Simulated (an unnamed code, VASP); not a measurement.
# One calculation of WS2, two programs

```
S W
1.0
     3.17419    0.00000    0.00000
    -1.58709    2.74893    0.00000
     0.00000    0.00000   21.34000
S W
2 1
Direct
  0.66667 0.33333 0.35243
  0.66667 0.33333 0.49879
  0.33333 0.66667 0.42561
```

Alike in both runs: task single point; functional r2SCAN; dispersion rVV10; k mesh 12 × 12 × 1; occupations gaussian, width 0.04 eV; no spin polarisation.

|  | VASP | unnamed code |
| --- | --- | --- |
| version | VASP 6.6.1 | unnamed code |
| potentials or method | VASP PAW PBE potentials, release 64 (S, W_sv), cutoff 440 eV | scalar-relativistic, plane waves, PAW |
| valence electrons in the cell | 26 | 26 |

The unnamed code gave:

- gap on the k mesh at the Fermi level (eV): 1.96
- least direct gap on the mesh (eV): 1.96
- rms of the force components (eV/Å): 0.005

Q: Estimate VASP's values.

A: gap on the k mesh at the Fermi level (eV): 1.96; least direct gap on the mesh (eV): 1.96; rms of the force components (eV/Å): 0.011.

VASP's potentials were made for PBE, not for r2SCAN. The unnamed code's warnings: xc potential rough in thin density.

Spin-orbit coupling is off throughout.

Cost of the runs:

|  | VASP | unnamed code |
| --- | --- | --- |
| wall time | not given | 11 s |
| run on | 1 core | 2 threads |
| processor | AMD EPYC 7R43 (Zen 3) | Intel Xeon 6975P-C (Granite Rapids) |
| launch command | `mpirun -np 1 vasp_std > vasp.out` | `dft run input.yaml --threads 2 --pin off --max-ram 5120MiB --backend cpu --events-out ev --progress --plain --runs-dir out` |

Each run was timed once on a shared host, so it is rough. A run may also have computed things that aren't shown. The unnamed code was a development build. These times show the scale of the cost.
